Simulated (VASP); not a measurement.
# Ag (Fm-3m) in VASP: a series of runs

Aim: see how the results for Ag move with the level of theory and the settings. Levels: pbe exchange, pbesol correlation, LDA. Tasks: elastic constants.

All numbers are computed with VASP 6.6.1; they aren't measurements. Logs are shortened: lines on timing, memory, paths and dates and some standing lists are left out, and cuts for length are marked.

## (1) The cell of the first run

It takes space group Fm-3m (No. 225, cubic). The conventional cell has a = 4.085 Å, b = 4.085 Å, c = 4.085 Å, α = 90.00°, β = 90.00°, γ = 90.00°. Within 3.8 Å of Ag (site symmetry m-3m) lie 12 Ag at 2.89 Å.

## (2) Elastic constants, pbe exchange, pbesol correlation

Contents of INCAR:

```
SYSTEM = Ag
ALGO = Normal ; EDIFF = 1E-8
ENCUT = 500 ; GGA = LIBXC
GGA_COMPAT = .False. ; IBRION = 6
ISIF = 3 ; ISMEAR = -1
LASPH = .True. ; LCHARG = .False.
LIBXC1 = GGA_X_PBE ; LIBXC2 = GGA_C_PBE_SOL
LREAL = .False. ; LWAVE = .False.
NELM = 120 ; NFREE = 2
NSW = 1 ; POTIM = 0.015
PREC = Accurate ; SIGMA = 0.1
```

Contents of KPOINTS:

```
k-points
0
Gamma
  14 14 14
  0 0 0
```

Contents of POSCAR:

```
Ag
1.0
    0.0000000000      2.0427500000      2.0427500000
    2.0427500000      0.0000000000      2.0427500000
    2.0427500000      2.0427500000      0.0000000000
Ag
1
Direct
    0.0000000000      0.0000000000      0.0000000000
```

Potentials or basis: VASP PAW PBE potentials, release 64 (Ag).

On the command line:

```bash
> cat potpaw_PBE.64/Ag/POTCAR > POTCAR
> mpirun -np 1 vasp_std > vasp.out
```

OUTCAR:

```text
SYSTEM = Ag
   EDIFF = 1E-8
   ENCUT = 500
   GGA = LIBXC
   IBRION = 6
   ISIF = 3
   ISMEAR = -1
   LASPH = .True.
   LREAL = .False.
   NELM = 120
   NFREE = 2
   NSW = 1
   POTIM = 0.015
   PREC = Accurate

 ion  position               nearest neighbor table
   1  0.000  0.000  0.000-

  LATTYP: Found a face centered cubic cell.
 ALAT       =     4.0855000000

  Lattice vectors:

 A1 = (   0.0000000000,   2.0427500000,   2.0427500000)
 A2 = (   2.0427500000,   0.0000000000,   2.0427500000)
 A3 = (   2.0427500000,   2.0427500000,   0.0000000000)

Analysis of symmetry for initial positions (statically):
=====================================================================
 Subroutine PRICEL returns:
 Original cell was already a primitive cell.

 Routine SETGRP: Setting up the symmetry group for a
 face centered cubic supercell.

 Subroutine GETGRP returns: Found 48 space group operations
 (whereof 48 operations were pure point group operations)
 out of a pool of 48 trial point group operations.

The static configuration has the point symmetry O_h .

Analysis of symmetry for dynamics (positions and initial velocities):
=====================================================================
 Subroutine PRICEL returns:
 Original cell was already a primitive cell.

 Routine SETGRP: Setting up the symmetry group for a
 face centered cubic supercell.

 Subroutine GETGRP returns: Found 48 space group operations
 (whereof 48 operations were pure point group operations)
 out of a pool of 48 trial point group operations.

The dynamic configuration has the point symmetry O_h .

 Subroutine INISYM returns: Found 48 space group operations
 (whereof 48 operations are pure point group operations),
 and found     1 'primitive' translations

----------------------------------------------------------------------------------------

                                     Primitive cell

  volume of cell :      17.0481

  direct lattice vectors                    reciprocal lattice vectors
     0.000000000  2.042750000  2.042750000    -0.244768082  0.244768082  0.244768082
     2.042750000  0.000000000  2.042750000     0.244768082 -0.244768082  0.244768082
     2.042750000  2.042750000  0.000000000     0.244768082  0.244768082 -0.244768082

  length of vectors
     2.888884755  2.888884755  2.888884755     0.423950755  0.423950755  0.423950755

  position of ions in fractional coordinates (direct lattice)
     0.000000000  0.000000000  0.000000000

  ion indices of the primitive-cell ions
   primitive index   ion index
                 1           1

----------------------------------------------------------------------------------------

 KPOINTS: k-points

Automatic generation of k-mesh.
 Grid dimensions read from file:
 generate k-points for:   14   14   14

 Generating k-lattice:

  Cartesian coordinates                     Fractional coordinates (reciprocal lattice)
    -0.017483434  0.017483434  0.017483434     0.071428571  0.000000000  0.000000000
     0.017483434 -0.017483434  0.017483434     0.000000000  0.071428571  0.000000000
     0.017483434  0.017483434 -0.017483434     0.000000000  0.000000000  0.071428571

  Length of vectors
     0.030282197  0.030282197  0.030282197

  Shift w.r.t. Gamma in fractional coordinates (k-lattice)
     0.000000000  0.000000000  0.000000000

 Subroutine IBZKPT returns following result:
[... 94 lines left out ...]
  ext. energy  EPLUGINS =         0.00000000
  ---------------------------------------------------
  free energy    TOTEN  =        -2.65807300 eV

  energy without entropy =       -2.64888909  energy(sigma->0) =       -2.65348105

------------------------ aborting loop because EDIFF is reached ----------------------------------------

  FORCE on cell =-STRESS in cart. coord.  units (eV):
  Direction    XX          YY          ZZ          XY          YZ          ZX
  --------------------------------------------------------------------------------------
  -------------------------------------------------------------------------------------
  Total        0.6392359      0.6392359      0.6392359      0.0000000      0.0000000      0.0000000
  in kB       60.0753210     60.0753210     60.0753210      0.0000000      0.0000000      0.0000000
  external PRESSURE =      60.0753210 kB  Pullay stress =       0.0000000 kB
[... 86 lines left out ...]
  FREE ENERGIE OF THE ION-ELECTRON SYSTEM (eV)
  ---------------------------------------------------
  free  energy   TOTEN  =        -2.6467197276 eV

  energy  without entropy=       -2.6376311443  energy(sigma->0) =       -2.64217544

[... ionic steps 4 to 12 ...]

--------------------------------------- Ionic step       13  -------------------------------------------

 number of electron      10.9999999 magnetization

------------------------ aborting loop because EDIFF is reached ----------------------------------------
[... 65 lines left out ...]
--------------------------------------- Ionic step       15  -------------------------------------------

 number of electron      11.0000000 magnetization

 Free energy of the ion-electron system (eV)
  ---------------------------------------------------
  ext. energy  EPLUGINS =         0.00000000
  ---------------------------------------------------
  free energy    TOTEN  =        -2.65807352 eV

  energy without entropy =       -2.64888961  energy(sigma->0) =       -2.65348157

 E-fermi :   8.3552     XC(G=0): -12.2116

 val. band max:        8.3383692884   @ k =   0.5000   0.0714   0.0000
 cond. band min:       8.3952956797   @ k =   0.5000   0.2143   0.0714
 fundamental gap:      0.0569263914
 Fermi energy:         8.3551911904

 k-point     1 :       0.0000    0.0000    0.0000
  band No.  band energies     occupation
      1       0.6477      2.00000
      2       3.5584      2.00000
      3       3.5584      2.00000
      4       3.5584      2.00000
      5       4.5903      2.00000
      6       4.5903      2.00000
      7      24.5196      0.00000
      8      28.0217      0.00000
      9      28.0217      0.00000
[... 265 lines left out ...]
 k-point    24 :       0.2857    0.1429    0.0000
  band No.  band energies     occupation
      1       2.3562      2.00000
      2       3.1557      2.00000
      3       3.7923      2.00000
      4       4.0519      2.00000
      5       4.9218      2.00000
      6       4.9762      2.00000
      7      20.4138      0.00000
      8      24.5336      0.00000
      9      24.8292      0.00000

 [... further k-points ...]

------------------------ aborting loop because EDIFF is reached ----------------------------------------

  FORCE on cell =-STRESS in cart. coord.  units (eV):
  Direction    XX          YY          ZZ          XY          YZ          ZX
  --------------------------------------------------------------------------------------
  -------------------------------------------------------------------------------------
  Total        0.6391906      0.6391906      0.6391906     -0.0000000      0.0000000     -0.0000000
  in kB       60.0710612     60.0710612     60.0710612     -0.0000000      0.0000000     -0.0000000
  external PRESSURE =      60.0710612 kB  Pullay stress =       0.0000000 kB
[... 16 lines left out ...]
  FREE ENERGIE OF THE ION-ELECTRON SYSTEM (eV)
  ---------------------------------------------------
  free  energy   TOTEN  =        -2.6580735240 eV

  energy  without entropy=       -2.6488896119  energy(sigma->0) =       -2.65348157

 INTERNAL STRAIN TENSORS FROM STRAINED CELLS
 ============================================

 INTERNAL STRAIN TENSOR FOR ION    1 for displacements in x,y,z  (eV/Angst):
          X           Y           Z          XY          YZ          ZX
  --------------------------------------------------------------------------------
  x     0.00000     0.00000    -0.00000    -0.00000     0.00000     0.00000
  y     0.00000     0.00000     0.00000    -0.00000     0.00000    -0.00000
  z    -0.00000    -0.00000    -0.00000     0.00000    -0.00000    -0.00000

 INTERNAL STRAIN TENSORS FROM DISPLACED ATOMS
 ============================================

 INTERNAL STRAIN TENSOR FOR ION    1 for displacements in x,y,z  (eV/Angst):
          X           Y           Z          XY          YZ          ZX
  --------------------------------------------------------------------------------
  x     0.00000     0.00000     0.00000     0.00000     0.00000     0.00000
  y     0.00000     0.00000     0.00000     0.00000     0.00000     0.00000
  z     0.00000     0.00000     0.00000     0.00000     0.00000     0.00000

 Eigenvectors and eigenvalues of the dynamical matrix
 ----------------------------------------------------

   1 f  =    0.000000 THz     0.000000 2PiTHz    0.000000 cm-1     0.000000 meV
             X         Y         Z           dx          dy          dz
      0.000000  0.000000  0.000000     0.707107   -0.707107    0.000000

   2 f  =    0.000000 THz     0.000000 2PiTHz    0.000000 cm-1     0.000000 meV
             X         Y         Z           dx          dy          dz
      0.000000  0.000000  0.000000    -0.707107   -0.707107    0.000000

   3 f  =    0.000000 THz     0.000000 2PiTHz    0.000000 cm-1     0.000000 meV
             X         Y         Z           dx          dy          dz
      0.000000  0.000000  0.000000     0.000000    0.000000    1.000000

--------------------------------------------------------------------------------------------------------

 ELASTIC MODULI CONTR FROM IONIC RELAXATION (kBar)
 Direction    XX          YY          ZZ          XY          YZ          ZX
 --------------------------------------------------------------------------------
 XX           0.0000      0.0000      0.0000      0.0000      0.0000      0.0000
 YY           0.0000      0.0000      0.0000      0.0000      0.0000      0.0000
 ZZ           0.0000      0.0000      0.0000      0.0000      0.0000      0.0000
 XY           0.0000      0.0000      0.0000      0.0000      0.0000      0.0000
 YZ           0.0000      0.0000      0.0000      0.0000      0.0000      0.0000
 ZX           0.0000      0.0000      0.0000      0.0000      0.0000      0.0000
 --------------------------------------------------------------------------------

 TOTAL ELASTIC MODULI (kBar)
 Direction    XX          YY          ZZ          XY          YZ          ZX
 --------------------------------------------------------------------------------
 XX        1377.5448   1000.3389   1000.3389     -0.0000      0.0000      0.0000
 YY        1000.3389   1377.5448   1000.3389      0.0000      0.0000      0.0000
 ZZ        1000.3389   1000.3389   1377.5448      0.0000      0.0000     -0.0000
 XY          -0.0000      0.0000      0.0000    499.3285      0.0000     -0.0000
 YZ           0.0000      0.0000      0.0000      0.0000    499.3285      0.0000
 ZX           0.0000      0.0000     -0.0000     -0.0000      0.0000    499.3285
 --------------------------------------------------------------------------------
```

Wall time 7.4 min (1 thread of Intel Xeon Platinum 8259CL at 2.50GHz (Skylake/Cascade Lake), shared host); peak memory 0.36 GiB.

Results:

```yaml
Elastic_constants_C11_C12_C44: 144, 106, 50 GPa
Voigt_bulk_modulus: 119 GPa
```

Elastic tensor in Voigt notation (GPa, in the Cartesian axes of the cell as first typed):
```
144 106 106   0   0   0
106 144 106   0   0   0
106 106 144   0   0   0
  0   0   0  50   0   0
  0   0   0   0  50   0
  0   0   0   0   0  50
```

Clamped-ion elastic tensor (GPa):
```
144 106 106   0   0   0
106 144 106   0   0   0
106 106 144   0   0   0
  0   0   0  50   0   0
  0   0   0   0  50   0
  0   0   0   0   0  50
```

On the elastic constants: the cell is under a pressure of 6.0 GPa, the mean of the first three numbers on OUTCAR's first "in kB" line. VASP's IBRION = 6 tables leave the pressure out of the nine constants of the upper-left block (C11, C12, …, C33). This is a convention, and it matters only for a stressed cell: the moduli and the test of stability need the slopes of stress against strain, which include it. So 6.0 GPa was added to those nine, and the others, such as C44, are unchanged. That makes C11 144 GPa in place of 138, and the Voigt bulk modulus 119 GPa in place of 113. The table in the OUTCAR excerpt is as VASP printed it.

Caveat: the cell is under stress, which shifts elastic constants; the PAW data sets were made with another functional, which shifts forces and pressure a little.

## (3) Elastic constants, LDA

Contents of INCAR:

```
ALGO = Normal
EDIFF = 1E-8
ENCUT = 500
GGA = CA
GGA_COMPAT = False
IBRION = 6
ISIF = 3
ISMEAR = 1
LASPH = True
LCHARG = False
LREAL = False
LWAVE = False
NELM = 120
NFREE = 2
NSW = 1
POTIM = 0.015
PREC = Accurate
SIGMA = 0.1
```

Contents of KPOINTS:

```
k-points
0
Gamma
  7 7 7
```

POSCAR is that of step 2.

Potentials or basis: VASP PAW LDA potentials, release 64 (Ag).

On the command line:

```bash
> cat potpaw_LDA.64/Ag/POTCAR > POTCAR
> mpirun -np 1 vasp_std > vasp.out
```

Run time: 84 s. Hardware: 1 thread of AMD EPYC 7R13 (Zen 3), shared host; peak memory 0.14 GiB.

The run converged. Its results:

* Elastic constants C11, C12, C44: 92, 97, 64 GPa
* Voigt bulk modulus: 96 GPa

Elastic tensor in Voigt notation (GPa, in the Cartesian axes of the cell as first typed):
```
92 97 97  0  0  0
97 92 97  0  0  0
97 97 92  0  0  0
 0  0  0 64  0  0
 0  0  0  0 64  0
 0  0  0  0  0 64
```

Clamped-ion elastic tensor (GPa):
```
92 97 97  0  0  0
97 92 97  0  0  0
97 97 92  0  0  0
 0  0  0 64  0  0
 0  0  0  0 64  0
 0  0  0  0  0 64
```

On the elastic constants: here the cell is under a tension of 7.5 GPa (a pressure of −7.5 GPa), so 7.5 GPa was taken from the nine constants of the upper-left block (C11, C12, …, C33). That makes C11 92 GPa in place of 100, and the Voigt bulk modulus 96 GPa in place of 103.

Caveat: the k points lie up to 0.38 Å⁻¹ apart; the cell is under stress, which shifts elastic constants; the elastic tensor has a negative eigenvalue, so either the cell is unstable as it stands or the mesh is too thin.
